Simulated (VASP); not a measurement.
Wanted: the native input for a VASP 6.6.1 run.

* Task: single point
* Functional: PBE
* Potentials or basis: VASP PAW PBE potentials, release 64 (Ca_sv, F)
* Cutoff: 600 eV
* k mesh: 10 × 10 × 10
* Occupations: gaussian, width 0.05 eV
* Spin: no spin polarisation
* Dipole correction: no
* Further INCAR settings: ALGO = Normal; EDIFF = 1e-06; NBANDS = 19

The structure of CaF2 lies in POSCAR:

```
CaF2
1.0
    0.0000000000      2.8832910181      2.4507973654
    2.8832910181      0.0000000000      2.4507973654
    2.8832910181      2.8832910181      0.0000000000
Ca F
1 2
Direct
    0.0000000000      0.0000000000      0.0000000000
    0.2500000000      0.2500000000      0.2500000000
    0.7500000000      0.7500000000      0.7500000000
```

This cell differs from its parent crystal: ratio of the length along z to the lengths across it x 0.85, volume and fractional coordinates fixed.

The input as run:

INCAR

```
ALGO = Normal
EDIFF = 1E-6
ENCUT = 600
GGA = PE
GGA_COMPAT = False
ISIF = 2
ISMEAR = 0
LASPH = True
LCHARG = False
LREAL = False
LWAVE = False
NBANDS = 19
NELM = 120
PREC = Accurate
SIGMA = 0.05
```

KPOINTS

```
k-points
0
Gamma
  10 10 10
```

Potentials or basis: VASP PAW PBE potentials, release 64 (Ca_sv, F).

Launch:

```bash
$ cat potpaw_PBE.64/Ca_sv/POTCAR potpaw_PBE.64/F/POTCAR > POTCAR
$ mpirun -np 1 vasp_std > vasp.out
```

It gave:

```json
{
  "Pressure": "2.7 GPa",
  "Band gap on the k mesh": "6.09 eV (least direct gap 6.23 eV)"
}
```

Run time: 3 min on 1 thread of Intel Xeon 8259CL (shared host), peak memory 0.24 GiB.
